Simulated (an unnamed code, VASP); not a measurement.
## ZrO2 in VASP and in the unnamed code

```xyz
6
Lattice="0.0000 -2.5134 -2.5134 -2.5134 0.0000 -2.5134 2.5134 2.5134 -5.0268" Properties=species:S:1:pos:R:3 pbc="T T T"
Zr   -0.0107   -0.0236   -5.0611
Zr   -2.5027    0.0236   -2.4791
O     1.2548    1.2524   -3.7762
O    -1.2548   -1.2524   -3.7639
O     1.2586    1.2609   -6.2773
O    -1.2586   -1.2609   -6.2896
```

Alike in both runs: task single point; functional PBEsol; k mesh 9 × 9 × 8; occupations gaussian, width 0.05 eV; no spin polarisation.

```csv
,VASP,unnamed code
version,VASP 6.6.1,unnamed code
potentials or method,"VASP PAW PBE potentials, release 64 (Zr_sv, O)","scalar-relativistic, plane waves, PAW"
plane-wave cutoff (eV),600,520
valence electrons in the cell,48,48
```

VASP gave:

| Item | Value |
| --- | --- |
| gap on the k mesh at the Fermi level (eV) | 3.44 |
| pressure (GPa) | 6.4 |
| traceless stress, the component that is largest in VASP (GPa) | 0.11 |
| rms of the force components (eV/Å) | 0.084 |

Which values does the unnamed code return?

gap on the k mesh at the Fermi level (eV): 3.45; pressure (GPa): 6.1; traceless stress, the component that is largest in VASP (GPa): 0.11; rms of the force components (eV/Å): 0.080.

VASP's potentials were made for PBE, not for PBEsol, and the unnamed code warns of the same on its side. Atom by atom the forces differ by 0.004 eV/Å (rms over components).

Cost of the runs:

|  | VASP | unnamed code |
| --- | --- | --- |
| wall time | not given | 37 s |
| run on | 1 core | 2 threads |
| processor | Intel Xeon 8259CL | Arm Neoverse N1 |
| launch command | `mpirun -np 1 vasp_std > vasp.out` | `dft run input.yaml --threads 2 --pin off --max-ram 4096MiB --backend cpu --events-out ev --progress --plain --runs-dir out` |

Each time is that of a single run on a shared host, so it is rough. A time includes anything else that the run computed. The unnamed code was a development build.
